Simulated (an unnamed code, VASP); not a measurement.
**One calculation of PtS2, two programs**

```
Pt S
1.0
     3.53800    0.00000    0.00000
    -1.76900    3.06400    0.00000
     0.00000    0.00000   29.68496
Pt S
1 2
Direct
  0.00000 0.00000 0.30318
  0.33333 0.66667 0.34494
  0.66667 0.33333 0.26142
```

Alike in both runs: task single point; functional HSE06; k mesh 6 × 6 × 1; no spin polarisation.

```csv
,VASP,unnamed code
version,VASP 6.6.1,unnamed code
potentials or method,"VASP PAW PBE potentials, release 64 (Pt, S)","plane waves, PAW"
plane-wave cutoff (eV),520,420
occupations,"gaussian, width 0.01 eV",fixed
valence electrons in the cell,22,30
```

```tsv
	VASP	unnamed code	unnamed code less VASP
gap on the k mesh at the Fermi level (eV)	2.93	2.94	+0.013
rms of the force components (eV/Å)	0.157	0.141	-0.0167
```

Atom by atom the forces differ by 0.017 eV/Å (rms over components). VASP's potentials hold 22 valence electrons a cell and the unnamed code's 30, so a difference there can come from the potentials and not from the codes. The unnamed code's warnings: stress exchange threshold loose, stress scf threshold loose.

Neither program's run includes spin-orbit coupling.
